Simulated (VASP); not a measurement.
# ScPt (P4/mmm) in VASP: a series of runs

The runs below take ScPt through electric field gradients, with LDA.

Program: VASP 6.6.1. These are calculated values, not measurements. Logs are shortened: lines on timing, memory, paths and dates and some standing lists are left out, and cuts for length are marked.

## (1) The cell of the first run

It takes space group P4/mmm (No. 123, tetragonal). The conventional cell has a = 3.205 Å, b = 3.205 Å, c = 3.270 Å, α = 90.00°, β = 90.00°, γ = 90.00°. Sc (site symmetry 4/mmm) has 8 Pt at 2.79 Å and 6 Sc at 3.20 to 3.27 Å within 3.7 Å. Within 3.7 Å of Pt (site symmetry 4/mmm) lie 8 Sc at 2.79 Å and 6 Pt at 3.20 to 3.27 Å.

## (2) Electric field gradients, LDA (equal xx and yy strain of -2 %)

The input, INCAR:

```
PREC = Accurate
ENCUT = 400
EDIFF = 1E-8
ISMEAR = -1
SIGMA = 0.05
LREAL = F
LASPH = T
NELM = 120
ALGO = Normal
ISIF = 2
LWAVE = F
LCHARG = F
GGA = CA
LEFG = T
NBANDS = 18
GGA_COMPAT = F
```

The input, KPOINTS:

```
regular mesh
0
Gamma
  10 10 10
```

The input, POSCAR:

```
ScPt
1.0
    3.2046000000      0.0000000000      0.0000000000
    0.0000000000      3.2046000000      0.0000000000
    0.0000000000      0.0000000000      3.2700000000
Sc Pt
1 1
Direct
    0.5000000000      0.5000000000      0.5000000000
    0.0000000000      0.0000000000      0.0000000000
```

Potentials or basis: VASP PAW LDA potentials, release 64 (Sc_sv, Pt).

Command:

```bash
> cat potpaw_LDA.64/Sc_sv/POTCAR potpaw_LDA.64/Pt/POTCAR > POTCAR
> mpirun -np 1 vasp_std > vasp.out
```

OUTCAR:

```text
PREC = Accurate
   ENCUT = 400
   EDIFF = 1E-8
   ISMEAR = -1
   LREAL = F
   LASPH = T
   NELM = 120
   ISIF = 2
   GGA = CA

 ion  position               nearest neighbor table
   1  0.500  0.500  0.500-   2 2.79   2 2.79   2 2.79   2 2.79   2 2.79   2 2.79   2 2.79   2 2.79

   2  0.000  0.000  0.000-   1 2.79   1 2.79   1 2.79   1 2.79   1 2.79   1 2.79   1 2.79   1 2.79

  LATTYP: Found a simple tetragonal cell.
 ALAT       =     3.2046000000
 C/A-ratio  =     1.0204081633

  Lattice vectors:

 A1 = (   3.2046000000,   0.0000000000,   0.0000000000)
 A2 = (   0.0000000000,   3.2046000000,   0.0000000000)
 A3 = (   0.0000000000,   0.0000000000,   3.2700000000)

Analysis of symmetry for initial positions (statically):
=====================================================================
 Subroutine PRICEL returns:
 Original cell was already a primitive cell.

 Routine SETGRP: Setting up the symmetry group for a
 simple tetragonal supercell.

 Subroutine GETGRP returns: Found 16 space group operations
 (whereof 16 operations were pure point group operations)
 out of a pool of 16 trial point group operations.

The static configuration has the point symmetry D_4h.

Analysis of symmetry for dynamics (positions and initial velocities):
=====================================================================
 Subroutine PRICEL returns:
 Original cell was already a primitive cell.

 Routine SETGRP: Setting up the symmetry group for a
 simple tetragonal supercell.

 Subroutine GETGRP returns: Found 16 space group operations
 (whereof 16 operations were pure point group operations)
 out of a pool of 16 trial point group operations.

The dynamic configuration has the point symmetry D_4h.

 Subroutine INISYM returns: Found 16 space group operations
 (whereof 16 operations are pure point group operations),
 and found     1 'primitive' translations

----------------------------------------------------------------------------------------

                                     Primitive cell

  volume of cell :      33.5811

  direct lattice vectors                    reciprocal lattice vectors
     3.204600000  0.000000000  0.000000000     0.312051426  0.000000000  0.000000000
     0.000000000  3.204600000  0.000000000     0.000000000  0.312051426  0.000000000
     0.000000000  0.000000000  3.270000000     0.000000000  0.000000000  0.305810398

  length of vectors
     3.204600000  3.204600000  3.270000000     0.312051426  0.312051426  0.305810398

  position of ions in fractional coordinates (direct lattice)
     0.500000000  0.500000000  0.500000000
     0.000000000  0.000000000  0.000000000

  ion indices of the primitive-cell ions
   primitive index   ion index
                 1           1
                 2           2

----------------------------------------------------------------------------------------

 KPOINTS: regular mesh

Automatic generation of k-mesh.
 Grid dimensions read from file:
 generate k-points for:   10   10   10

 Generating k-lattice:

  Cartesian coordinates                     Fractional coordinates (reciprocal lattice)
     0.031205143  0.000000000  0.000000000     0.100000000  0.000000000  0.000000000
     0.000000000  0.031205143  0.000000000     0.000000000  0.100000000  0.000000000
     0.000000000  0.000000000  0.030581040     0.000000000  0.000000000  0.100000000

  Length of vectors
     0.031205143  0.031205143  0.030581040

  Shift w.r.t. Gamma in fractional coordinates (k-lattice)
     0.000000000  0.000000000  0.000000000

 Subroutine IBZKPT returns following result:
 ===========================================

 Found    126 irreducible k-points:

 Following reciprocal coordinates:
            Coordinates               Weight
  0.000000  0.000000  0.000000      1.000000
  0.100000  0.000000  0.000000      4.000000
  0.200000  0.000000  0.000000      4.000000
  0.300000  0.000000  0.000000      4.000000
  0.400000  0.000000  0.000000      4.000000
  0.500000  0.000000  0.000000      2.000000
[... 16 lines left out ...]
  0.100000  0.000000  0.100000      8.000000
  0.200000  0.000000  0.100000      8.000000
 [... further k-points ...]
   k-points           NKPTS =    126   k-points in BZ     NKDIM =    126   number of bands    NBANDS=     18
   number of dos      NEDOS =    301   number of ions     NIONS =      2
   total plane-waves  NPLWV =  13824
   dimension x,y,z NGX =    24 NGY =   24 NGZ =   24
   dimension x,y,z NGXF=    48 NGYF=   48 NGZF=   48
   ions per type =               1   1
   NGX,Y,Z   is equivalent  to a cutoff of  12.45, 12.45, 12.20 a.u.
   NGXF,Y,Z  is equivalent  to a cutoff of  24.90, 24.90, 24.40 a.u.
 SYSTEM =  unknown system
   PREC   = accura    normal or accurate (medium, high low for compatibility)
   ISTART =      0    job   : 0-new  1-cont  2-samecut
   ICHARG =      2    charge: 1-file 2-atom 10-const
   ISPIN  =      1    spin polarized calculation?
   LNONCOLLINEAR =      F non collinear calculations
   LSORBIT =      F    spin-orbit coupling
   LASPH  =      T    aspherical Exc in radial PAW
   ENCUT  =  400.0 eV  29.40 Ry    5.42 a.u.   5.23  5.23  5.33*2*pi/ulx,y,z
   NELM   =    120;   NELMIN=  2; NELMDL= -5     # of ELM steps
   EDIFF  = 0.1E-07   stopping-criterion for ELM
   LREAL  =      F    real-space projection
   EDIFFG = 0.1E-06   stopping-criterion for IOM
   NSW    =      0    number of steps for IOM
   IBRION =     -1    ionic relax: 0-MD 1-quasi-New 2-CG
   NFREE  =      0    steps in history (QN), initial steepest desc. (CG)
   ISIF   =      2    stress and relaxation
   ISYM   =      2    0-nonsym 1-usesym 2-fastsym
   POTIM  = 0.5000    time-step for ionic-motion
   TEBEG  =    0.0;   TEEND  =   0.0 temperature during run
   PSTRESS=    0.0 pullay stress
   NELECT =      21.0000    total number of electrons
   NUPDOWN=      -1.0000    fix difference up-down
   EMIN   =  10.00;   EMAX   =-10.00  energy-range for DOS
   EFERMI =   0.00;   METHOD = LEGACY
   ISMEAR =    -1;   SIGMA  =   0.05  broadening in eV -4-tet -1-fermi 0-gaus
   EFERMI_NEDOS =   21; number of points for ismear=-14 and -15
   IALGO  =     38    algorithm
   IMIX   =      4    mixing-type and parameters
     AMIX     =   0.40;   BMIX     =  1.00
     AMIX_MAG =   1.60;   BMIX_MAG =  1.00
  volume/ion in A,a.u.               =      16.79       113.31
  Fermi-wavevector in a.u.,A,eV,Ry     =   1.399962  2.645544 26.665956  1.959893
  Thomas-Fermi vector in A             =   2.522969
   LORBIT       =      0    0 simple, 1 ext, 2 COOP (PROOUT), +10 PAW based schemes
   GGA     = CA    functional components
   LHFCALC =     F    Hartree Fock is set to
   AEXX    =    0.0000 exact exchange contribution
   IVDW    =     0    specifies the selected vdW correction
   LEPSILON=     F    determine dielectric tensor
   LRPA    =     F    only Hartree local field effects (RPA)
 non-spin polarized calculation
  energy-cutoff  :      400.00
  volume of cell :       33.58
 maximum number of plane-waves:       632
 NGX is ok and might be reduce to    24

 number of electron      21.0000002 magnetization

 Free energy of the ion-electron system (eV)
  ---------------------------------------------------
  ext. energy  EPLUGINS =         0.00000000
  ---------------------------------------------------
  free energy    TOTEN  =       -16.66881024 eV

  energy without entropy =      -16.65326796  energy(sigma->0) =      -16.66103910

 E-fermi :   8.3724     XC(G=0): -12.4517

 val. band max:        8.3701471221   @ k =   0.5000   0.0000   0.1000
 cond. band min:       8.3743803919   @ k =   0.4000   0.2000   0.1000
 fundamental gap:      0.0042332698
 Fermi energy:         8.3723655030

 k-point     1 :       0.0000    0.0000    0.0000
  band No.  band energies     occupation
      1     -40.7584      2.00000
      2     -19.6446      2.00000
      3     -19.6240      2.00000
      4     -19.6240      2.00000
      5       0.0279      2.00000
      6       2.8138      2.00000
[... 10 lines left out ...]
     17      16.0620      0.00000
     18      16.0620      0.00000

 k-point     2 :       0.1000    0.0000    0.0000
  band No.  band energies     occupation
      1     -40.7554      2.00000
      2     -19.6540      2.00000
      3     -19.6432      2.00000
      4     -19.6225      2.00000
      5       0.2228      2.00000
      6       2.8889      2.00000
[... 10 lines left out ...]
     17      16.1704      0.00000
     18      16.6800      0.00000
[... 442 lines left out ...]
 k-point    24 :       0.2000    0.0000    0.1000
  band No.  band energies     occupation
      1     -40.7453      2.00000
      2     -19.7301      2.00000
      3     -19.6628      2.00000
      4     -19.6171      2.00000
      5       0.9357      2.00000
      6       3.1690      2.00000
[... 10 lines left out ...]
     17      16.8297      0.00000
     18      18.3762      0.00000

 [... further k-points ...]
[... 5 lines left out ...]
  --------------------------------------------------------------------------------------
  -------------------------------------------------------------------------------------
  Total        0.2316453      0.2316453      0.3204736      0.0000000      0.0000000      0.0000000
  in kB       11.0519414     11.0519414     15.2899983      0.0000000      0.0000000      0.0000000
  external PRESSURE =      12.4646270 kB  Pullay stress =       0.0000000 kB

 VOLUME and BASIS-vectors are now :
 -----------------------------------------------------------------------------
  energy-cutoff  :      400.00
  volume of cell :       33.58
      direct lattice vectors                 reciprocal lattice vectors
     3.204600000  0.000000000  0.000000000     0.312051426  0.000000000  0.000000000
     0.000000000  3.204600000  0.000000000     0.000000000  0.312051426  0.000000000
     0.000000000  0.000000000  3.270000000     0.000000000  0.000000000  0.305810398

 POSITION                                       TOTAL-FORCE (eV/Angst)
 -----------------------------------------------------------------------------------
      1.60230      1.60230      1.63500         0.000000      0.000000      0.000000
      0.00000      0.00000      0.00000         0.000000      0.000000      0.000000
 -----------------------------------------------------------------------------------
    total drift:                                0.000000      0.000000     -0.000000

  FREE ENERGIE OF THE ION-ELECTRON SYSTEM (eV)
  ---------------------------------------------------
  free  energy   TOTEN  =       -16.6688102449 eV

  energy  without entropy=      -16.6532679589  energy(sigma->0) =      -16.66103910

 Electric field gradients (V/A^2)
---------------------------------------------------------------------
 ion       V_xx      V_yy      V_zz      V_xy      V_xz      V_yz
---------------------------------------------------------------------
   1       0.971     0.971    -1.941    -0.000    -0.000    -0.000
   2       3.875     3.875    -7.750     0.000    -0.000    -0.000
---------------------------------------------------------------------

 Electric field gradients after diagonalization (V/A^2)
 (convention: |V_zz| > |V_xx| > |V_yy|)
----------------------------------------------------------------------
 ion       V_xx      V_yy      V_zz     asymmetry (V_yy - V_xx)/ V_zz
----------------------------------------------------------------------
   1       0.971     0.971    -1.941       0.000
   2       3.875     3.875    -7.750       0.000
----------------------------------------------------------------------

           NMR quadrupolar parameters

 Cq : quadrupolar parameter    Cq=e*Q*V_zz/h
 eta: asymmetry parameters     (V_yy - V_xx)/ V_zz
 Q  : nuclear electric quadrupole moment in mb (millibarn)
----------------------------------------------------------------------
 ion       Cq(MHz)       eta       Q (mb)
----------------------------------------------------------------------
   1      -0.005       0.000       1.000
   2      -0.019       0.000       1.000
----------------------------------------------------------------------
```

Wall time 39 s (1 thread of Intel Xeon (Emerald Rapids), shared host); peak memory 0.17 GiB.

What came out:

| Quantity | Value |
| --- | --- |
| Free energy | -16.6688 eV |
| Pressure | 1.2 GPa |
| Band gap on the k mesh | zero (an odd number of electrons rules out a gap without spin polarisation) |
| Largest electric field gradient by atom | Sc -1.9; Pt -7.8 V/Å² |

Electric field gradients, principal values (V/Å²):
```csv
atom,least,middle,greatest (by size)
1 Sc,0.971,0.971,-1.941
2 Pt,3.875,3.875,-7.750
```

Caveat: the cell differs from its parent crystal (equal xx and yy strain of -2 %); without QUAD_EFG the Cq values of the log hold for a quadrupole moment of 1 mb, not for the nuclei; spin-orbit coupling is left out, which moves the levels of the heavy elements.

## (3) Electric field gradients, LDA (equal xx and yy strain of +1 %)

The input, INCAR:

```
  ALGO = Normal
  EDIFF = 1E-8
  ENCUT = 400
  GGA_COMPAT = False
  ISIF = 2
  ISMEAR = -1
  LASPH = True
  LCHARG = False
  LEFG = True
  LREAL = False
  LWAVE = False
  NBANDS = 18
  NELM = 120
  PREC = Accurate
  SIGMA = 0.05
```

The input, KPOINTS:

```
k-points
0
Gamma
  10 10 10
```

The input, POSCAR:

```
ScPt
1.0
    3.3027000000      0.0000000000      0.0000000000
    0.0000000000      3.3027000000      0.0000000000
    0.0000000000      0.0000000000      3.2700000000
Sc Pt
1 1
Direct
    0.5000000000      0.5000000000      0.5000000000
    0.0000000000      0.0000000000      0.0000000000
```

Potentials or basis: VASP PAW LDA potentials, release 64 (Sc_sv, Pt).

Command:

```bash
> cat potpaw_LDA.64/Sc_sv/POTCAR potpaw_LDA.64/Pt/POTCAR > POTCAR
> mpirun -np 1 vasp_std > vasp.out
```

OUTCAR:

```text
EDIFF = 1E-8
   ENCUT = 400
   ISIF = 2
   ISMEAR = -1
   LASPH = True
   LREAL = False
   NELM = 120
   PREC = Accurate

 ion  position               nearest neighbor table
   1  0.500  0.500  0.500-   2 2.85   2 2.85   2 2.85   2 2.85   2 2.85   2 2.85   2 2.85   2 2.85

   2  0.000  0.000  0.000-   1 2.85   1 2.85   1 2.85   1 2.85   1 2.85   1 2.85   1 2.85   1 2.85

  LATTYP: Found a simple tetragonal cell.
 ALAT       =     3.3027000000
 C/A-ratio  =     0.9900990099

  Lattice vectors:

 A1 = (   3.3027000000,   0.0000000000,   0.0000000000)
 A2 = (   0.0000000000,   3.3027000000,   0.0000000000)
 A3 = (   0.0000000000,   0.0000000000,   3.2700000000)

[... 715 lines left out ...]
  free  energy   TOTEN  =       -16.6264547124 eV

  energy  without entropy=      -16.6115402021  energy(sigma->0) =      -16.61899746

 Electric field gradients (V/A^2)
---------------------------------------------------------------------
 ion       V_xx      V_yy      V_zz      V_xy      V_xz      V_yz
---------------------------------------------------------------------
   1      -0.479    -0.479     0.958     0.000     0.000    -0.000
   2      -0.654    -0.654     1.309    -0.000    -0.000    -0.000
---------------------------------------------------------------------

 Electric field gradients after diagonalization (V/A^2)
 (convention: |V_zz| > |V_xx| > |V_yy|)
----------------------------------------------------------------------
 ion       V_xx      V_yy      V_zz     asymmetry (V_yy - V_xx)/ V_zz
----------------------------------------------------------------------
   1      -0.479    -0.479     0.958       0.000
   2      -0.654    -0.654     1.309       0.000
----------------------------------------------------------------------

           NMR quadrupolar parameters

 Cq : quadrupolar parameter    Cq=e*Q*V_zz/h
 eta: asymmetry parameters     (V_yy - V_xx)/ V_zz
 Q  : nuclear electric quadrupole moment in mb (millibarn)
----------------------------------------------------------------------
 ion       Cq(MHz)       eta       Q (mb)
----------------------------------------------------------------------
   1       0.002       0.000       1.000
   2       0.003       0.000       1.000
----------------------------------------------------------------------
```

OSZICAR:

```text
N       E                     dE             d eps       ncg     rms          rms(c)
DAV:   1     0.155289440440E+03    0.15529E+03   -0.92228E+03  5000   0.989E+02
DAV:   2    -0.111133226801E+02   -0.16640E+03   -0.16065E+03  4770   0.332E+02
DAV:   3    -0.179273436560E+02   -0.68140E+01   -0.65185E+01  6166   0.757E+01
DAV:   4    -0.180780716255E+02   -0.15073E+00   -0.14988E+00  6730   0.108E+01
DAV:   5    -0.180794663831E+02   -0.13948E-02   -0.13947E-02  5886   0.836E-01    0.942E+00
DAV:   6    -0.168553493118E+02    0.12241E+01   -0.18534E+00  6264   0.194E+01    0.382E+00
DAV:   7    -0.166575061436E+02    0.19784E+00   -0.73486E-01  6274   0.664E+00    0.115E+00
DAV:   8    -0.166329297584E+02    0.24576E-01   -0.89220E-02  6928   0.288E+00    0.595E-01
DAV:   9    -0.166278213881E+02    0.51084E-02   -0.26700E-02  5706   0.251E+00    0.298E-01
DAV:  10    -0.166266413599E+02    0.11800E-02   -0.83505E-03  6030   0.125E+00    0.832E-02
DAV:  11    -0.166264554190E+02    0.18594E-03   -0.63019E-04  6798   0.334E-01    0.105E-02
DAV:  12    -0.166264549030E+02    0.51599E-06   -0.13775E-05  6982   0.366E-02    0.400E-03
DAV:  13    -0.166264547463E+02    0.15662E-06   -0.70698E-07  6882   0.105E-02    0.214E-03
DAV:  14    -0.166264547111E+02    0.35219E-07   -0.16499E-07  6658   0.310E-03    0.121E-04
DAV:  15    -0.166264547124E+02   -0.12692E-08   -0.17427E-09  2644   0.497E-04
   1 F= -.16626455E+02 E0= -.16618997E+02  d E =-.149145E-01
```

Wall time 66 s (1 thread of Intel Xeon 8481C, shared host); peak memory 0.17 GiB.

Results:

```
Free energy                             : -16.6265 eV
Pressure                                : -7.5 GPa
Band gap on the k mesh                  : zero (an odd number of electrons rules out a gap without spin polarisation)
Largest electric field gradient by atom : Sc +1.0; Pt +1.3 V/Å²
```

Electric field gradients, principal values (V/Å²):
```
atom   least  middle  greatest (by size)
1 Sc  -0.479  -0.479               0.958
2 Pt  -0.654  -0.654               1.309
```

Caveat: the cell differs from its parent crystal (equal xx and yy strain of +1 %); the cell stands under tension; without QUAD_EFG the Cq values of the log hold for a quadrupole moment of 1 mb, not for the nuclei; spin-orbit coupling is left out, which moves the levels of the heavy elements.

The gap in the log of VASP goes by the Fermi energy; the results here count the filled bands.